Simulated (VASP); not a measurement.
# Al3GaAs4 (Cm) in VASP: notebook, part 2 of 2

VASP 6.6.1. Earlier steps stand in the parts before.

## 3. Single point, PBE

This run uses another cell than the first one, of 22.86 Å³/atom.

INCAR reads:

```
SYSTEM = Al3GaAs4
PREC     = Accurate       ! precision mode
ENCUT    = 520            ! plane-wave cutoff, eV
EDIFF    = 1E-7           ! SCF threshold, eV
ISMEAR   = -1             ! smearing method
SIGMA    = 0.02           ! smearing width, eV
LREAL    = .FALSE.        ! projectors in reciprocal space
LASPH    = .TRUE.         ! aspherical terms in the spheres
NELM     = 80             ! most SCF steps
ALGO     = Normal         ! electronic algorithm
ISIF     = 2              ! what is computed and relaxed
LWAVE    = .FALSE.        ! write WAVECAR
LCHARG   = .FALSE.        ! write CHGCAR
GGA      = PE             ! functional
NBANDS   = 31             ! bands
```

KPOINTS reads:

```
Automatic mesh
0
G
  6 6 4
  0 0 0
```

POSCAR reads:

```
Al3GaAs4
1.0
    6.6548864642     -2.0081676573     -0.0020383609
    6.6548864642      2.0081676573     -0.0020383609
   -1.2120759796      0.0000000000      6.8416559876
Al Ga As
3 1 4
Direct
    0.0002360241      0.0002360241      0.0002358555
    0.5002303334      0.5002303334      0.4998072213
    0.2496328690      0.2496328690      0.7503465703
    0.7500006113      0.7500006113      0.2498914746
    0.5623842110      0.5623842110      0.1872654341
    0.0622167530      0.0622167530      0.6873541220
    0.8126054063      0.8126054063      0.9371196370
    0.3126937918      0.3126937918      0.4379796852
```

Potentials or basis: VASP PAW PBE potentials, release 64 (Al, Ga_d, As).

The run is started by

```bash
> cat potpaw_PBE.64/Al/POTCAR potpaw_PBE.64/Ga_d/POTCAR potpaw_PBE.64/As/POTCAR > POTCAR
> mpirun -np 1 vasp_std > vasp.out
```

OUTCAR:

```text
SYSTEM = Al3GaAs4
   PREC = Accurate
   ENCUT = 520
   EDIFF = 1E-7
   ISMEAR = -1
   LREAL = .FALSE.
   LASPH = .TRUE.
   NELM = 80
   ISIF = 2
   GGA = PE

 ion  position               nearest neighbor table
   1  0.000  0.000  0.000-   5 2.46   5 2.46   6 2.46   7 2.46
   2  0.500  0.500  0.500-   5 2.46   6 2.46   6 2.46   8 2.46
   3  0.250  0.250  0.750-   6 2.46   7 2.46   7 2.46   8 2.46
   4  0.750  0.750  0.250-   5 2.46   7 2.46   8 2.46   8 2.46
   5  0.562  0.562  0.187-   2 2.46   1 2.46   1 2.46   4 2.46
   6  0.062  0.062  0.687-   3 2.46   1 2.46   2 2.46   2 2.46
   7  0.813  0.813  0.937-   3 2.46   3 2.46   1 2.46   4 2.46
   8  0.313  0.313  0.438-   2 2.46   3 2.46   4 2.46   4 2.46
[... 1031 lines left out ...]
  in kB       22.7287807     22.9781285     22.7086997      0.0000000      0.0000000     -0.0454955
  external PRESSURE =      22.8052030 kB  Pullay stress =       0.0000000 kB

 VOLUME and BASIS-vectors are now :
 -----------------------------------------------------------------------------
  energy-cutoff  :      520.00
  volume of cell :      182.86
      direct lattice vectors                 reciprocal lattice vectors
     6.654886464 -2.008167657 -0.002038361     0.075136839 -0.248983195  0.013311333
     6.654886464  2.008167657 -0.002038361     0.075136839  0.248983195  0.013311333
    -1.212075980  0.000000000  6.841655988     0.000044772  0.000000000  0.146171376

 POSITION                                       TOTAL-FORCE (eV/Angst)
 -----------------------------------------------------------------------------------
      0.00286      0.00000      0.00161        -0.011200      0.000000     -0.004017
      6.05215      0.00000      3.41747        -0.007963      0.000000      0.001259
      2.41308      0.00000      5.13260         0.013504      0.000000     -0.005346
      9.67945      0.00000      1.70661         0.006789      0.000000      0.007919
      7.25823      0.00000      1.27891        -0.051108      0.000000     -0.008020
     -0.00503      0.00000      4.70239         0.000796      0.000000     -0.001735
      9.67973      0.00000      6.40814         0.027300      0.000000     -0.047450
      3.63102      0.00000      2.99523         0.021882      0.000000      0.057391
 -----------------------------------------------------------------------------------
    total drift:                               -0.000252      0.000000     -0.000166

  FREE ENERGIE OF THE ION-ELECTRON SYSTEM (eV)
  ---------------------------------------------------
  free  energy   TOTEN  =       -36.3730658926 eV

  energy  without entropy=      -36.3730658926  energy(sigma->0) =      -36.37306589
```

OSZICAR:

```text
N       E                     dE             d eps       ncg     rms          rms(c)
DAV:   1     0.237022107619E+03    0.23702E+03   -0.16516E+04  2942   0.130E+03
DAV:   2    -0.629482240440E+01   -0.24332E+03   -0.22842E+03  3290   0.304E+02
DAV:   3    -0.360239098846E+02   -0.29729E+02   -0.29184E+02  3478   0.938E+01
DAV:   4    -0.371728039549E+02   -0.11489E+01   -0.11449E+01  3719   0.198E+01
DAV:   5    -0.372030697095E+02   -0.30266E-01   -0.30255E-01  3763   0.300E+00    0.626E+00
DAV:   6    -0.364822918086E+02    0.72078E+00   -0.11037E+00  4176   0.874E+00    0.364E+00
DAV:   7    -0.363698465761E+02    0.11245E+00   -0.67893E-01  3444   0.307E+00    0.120E+00
DAV:   8    -0.363714654205E+02   -0.16188E-02   -0.56744E-02  3445   0.207E+00    0.250E-01
DAV:   9    -0.363725881127E+02   -0.11227E-02   -0.54236E-03  4089   0.854E-01    0.117E-01
DAV:  10    -0.363728498349E+02   -0.26172E-03   -0.54274E-04  3466   0.132E-01    0.550E-02
DAV:  11    -0.363730589445E+02   -0.20911E-03   -0.26928E-04  3369   0.876E-02    0.132E-02
DAV:  12    -0.363730625986E+02   -0.36541E-05   -0.11705E-05  4046   0.214E-02    0.801E-03
DAV:  13    -0.363730652329E+02   -0.26343E-05   -0.70652E-06  3425   0.124E-02    0.269E-03
DAV:  14    -0.363730656803E+02   -0.44736E-06   -0.30642E-07  4091   0.442E-03    0.829E-04
DAV:  15    -0.363730657972E+02   -0.11690E-06   -0.56669E-08  2553   0.128E-03    0.494E-04
DAV:  16    -0.363730658926E+02   -0.95473E-07   -0.17108E-08  2073   0.757E-04
   1 F= -.36373066E+02 E0= -.36373066E+02  d E =-.108549E-10
```

stdout:

```text
POSCAR found type information on POSCAR AlGaAs
 POSCAR found :  3 types and       8 ions
 scaLAPACK will be used
 LDA part: xc-table for (Slater+PW92), standard interpolation
 POSCAR, INCAR and KPOINTS ok, starting setup
 FFT: planning ... GRIDC
 FFT: planning ... GRID_SOFT
 FFT: planning ... GRID
 WAVECAR not read
 entering main loop
```

Run time: 8.4 min. Hardware: 1 thread of Intel Xeon Platinum 8259CL at 2.50GHz (Skylake/Cascade Lake), shared host; peak memory 0.56 GiB.

What came out:

- Free energy: -36.3731 eV
- Pressure: 2.3 GPa
- Largest force: 0.061 eV/Å
- Band gap on the k mesh: 1.39 eV

Forces in eV/Å, atoms in the order of the input:
```
Al  -0.011  0.000 -0.004
Al  -0.008  0.000  0.001
Al   0.014  0.000 -0.005
Ga   0.007  0.000  0.008
As  -0.051  0.000 -0.008
As   0.001  0.000 -0.002
As   0.027  0.000 -0.047
As   0.022  0.000  0.057
```

A k mesh can miss the band edges.
